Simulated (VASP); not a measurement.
**HgTe: single point with PBEsol**

Crystal: HgTe.

```xyz
6
Lattice="4.6554 0.0000 0.0000 -2.3277 4.0317 0.0000 0.0000 0.0000 10.4232" Properties=species:S:1:pos:R:3 pbc="T T T"
Hg    0.7359    1.2746    0.0000
Hg   -1.5918    2.7571    6.9488
Hg    3.1837    0.0000    3.4744
Te    1.1303    1.9577    5.2116
Te   -1.1974    2.0740    1.7372
Te    2.3949    0.0000    8.6860
```

| Property | Result |
| --- | --- |
| Program | VASP 6.6.1 |
| Task | single point |
| Functional | PBEsol |
| Potentials or basis | VASP PAW PBE potentials, release 64 (Hg, Te) |
| Cutoff | 500 eV |
| k mesh | 6 × 6 × 2 |
| Occupations | gaussian, width 0.01 eV |
| Spin | no spin polarisation |

```yaml
Pressure: -1.6 GPa
Largest_force: 0.027 eV/Å
Band_gap_on_the_k_mesh: 0.59 eV (least direct gap 0.77 eV)
```

Forces on the atoms (eV/Å):
```
Hg   0.013  0.023  0.000
Hg   0.013 -0.023  0.000
Hg  -0.027  0.000  0.000
Te  -0.011 -0.019  0.000
Te  -0.011  0.019  0.000
Te   0.022  0.000  0.000
```

Stress tensor (GPa, compression positive):
```
-1.46  0.00  0.00
 0.00 -1.46  0.00
 0.00  0.00 -1.74
```

Levels at points of the mesh, in eV from the valence-band top:
```
           k point  band 23  band 24  band 25  band 26  band 27  band 28  band 29  band 30  band 31  band 32
(0.00, 0.00, 0.00)    -1.23    -1.23    -0.20    -0.18    -0.18     0.59     2.12     2.12     3.04     3.04
(0.50, 0.00, 0.00)    -2.37    -2.03    -1.34    -1.06    -0.89     0.69     1.52     1.74     2.54     4.28
(0.00, 0.00, 0.50)    -1.27    -1.27    -0.27    -0.27     0.00     1.42     1.42     2.04     2.62     4.01
(0.50, 0.00, 0.50)    -2.35    -2.03    -1.93    -1.07    -0.80     0.97     1.56     2.30     2.60     3.66
```

Wall time 3.8 min on 1 thread of Intel Xeon 8481C (shared host), peak memory 0.34 GiB.

Caveat: the PAW data sets were made with another functional, which shifts forces and pressure a little; spin-orbit coupling is left out, which moves the levels of the heavy elements. A k mesh can miss the band edges.
